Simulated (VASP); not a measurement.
The system is Pt.

```
Pt
1.0
     2.76067    0.00000    0.00000
    -1.38033    2.39081    0.00000
     0.00000    0.00000    4.79213
Pt
2
Direct
  0.66667 0.33333 0.75000
  0.33333 0.66667 0.25000
```

This isn't the form of Pt at room conditions, which is fcc.

```yaml
Program: VASP 6.6.1
Task: relaxation of cell and atoms
Functional: LDA
Potentials_or_basis: VASP PAW LDA potentials, release 64 (Pt)
Cutoff: 500 eV
k_mesh: 9 × 9 × 5
Occupations: methfessel-paxton, width 0.1 eV
Spin: no spin polarisation
```

At the start: pressure -15.7 GPa; volume 15.81 Å³/atom.

**Question.** How do energy, volume and symmetry change on relaxing?

**Answer.** Over 6 steps the energy falls by 49.2 meV/atom and the volume is 14.87 Å³/atom (-6.0 %); space group P6_3/mmc (No. 194, to 0.1 Å) before and after.

Step by step:
| step | energy change (eV) | largest force (eV/Å) | pressure (GPa) | volume (Å³) |
| --- | --- | --- | --- | --- |
| 1 | 0.0000 | 0.0000 | -15.68 | 31.63 |
| 2 | 0.9194 | 0.0000 | 82.49 | 25.06 |
| 3 | -0.0971 | 0.0000 | -1.26 | 29.88 |
| 4 | -0.0975 | 0.0000 | -0.36 | 29.80 |
| 5 | -0.0976 | 0.0000 | 0.00 | 29.76 |
| 6 | -0.0983 | 0.0000 | 0.08 | 29.73 |

Final structure:
```
Pt
1.0
     2.70936    0.00000    0.00000
    -1.35468    2.34638    0.00000
     0.00000    0.00000    4.67665
Pt
2
Direct
  0.66667 0.33333 0.75000
  0.33333 0.66667 0.25000
```

Cost: the LDA cell relaxation behind this (2 atoms in its input) needed 58 s of wall time on one MPI rank of Intel Xeon 8481C. Command: `mpirun -np 1 vasp_std > vasp.out`. The host was shared, so the time is rough.
